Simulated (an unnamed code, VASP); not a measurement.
# One calculation of ZnCd3O, two programs

```xyz
5
Lattice="5.0543 0.0000 0.0000 0.0000 5.0543 0.0000 0.0000 0.0000 5.0543" Properties=species:S:1:pos:R:3 pbc="T T T"
Zn    2.5271    2.5271    2.5271
Cd    0.0000    2.5271    2.5271
Cd    2.5271    0.0000    2.5271
Cd    2.5271    2.5271    0.0000
O     0.0000    0.0000    0.0000
```

Alike in both runs: functional PBE; k mesh 8 × 8 × 8; occupations gaussian, width 0.1 eV; collinear spin.

The unnamed code relaxed the structure, and its values are those at the end. VASP's run is a single point on that final structure, the one shown.

```csv
,VASP,unnamed code
version,VASP 6.6.1,unnamed code
potentials or method,"VASP PAW PBE potentials, release 64 (Zn, Cd, O)","scalar-relativistic, plane waves, PAW"
plane-wave cutoff (eV),600,420
valence electrons in the cell,54,78
```

VASP gave:

- gap on the k mesh at the Fermi level (eV): none
- pressure (GPa): -0.5
- net moment per atom (μB): 0.00
- size of the moment on the site where the two differ most (μB): 0.00

Q: What did the unnamed code give for the same quantities?

A: gap on the k mesh at the Fermi level (eV): none; pressure (GPa): 0.0; net moment per atom (μB): 0.24; size of the moment on the site where the two differ most (μB): 1.12.

The net moments are unlike, so the other rows may belong to different states. Site moments also hang on the region over which each program counts them. A gap of «none» marks a metal or a gap that the smearing closes. VASP's potentials hold 54 valence electrons a cell and the unnamed code's 78, so a difference there can come from the potentials and not from the codes.

Run times:

|  | unnamed code | VASP |
| --- | --- | --- |
| wall time | 159 s | not given |
| run on | 1 thread | 1 core |
| processor | Intel Xeon at 2.7 GHz | virtual AMD Turin |
| launch command | `dft run input.yaml --threads 1 --pin off --max-ram 2560MiB --backend cpu --events-out ev --progress --plain --runs-dir out` | `mpirun -np 1 vasp_std > vasp.out` |

Each run was timed once on a shared host, so it is rough. The unnamed code's time covers its whole relaxation, of 4 steps. The unnamed code was a development build. These times show the scale of the cost.
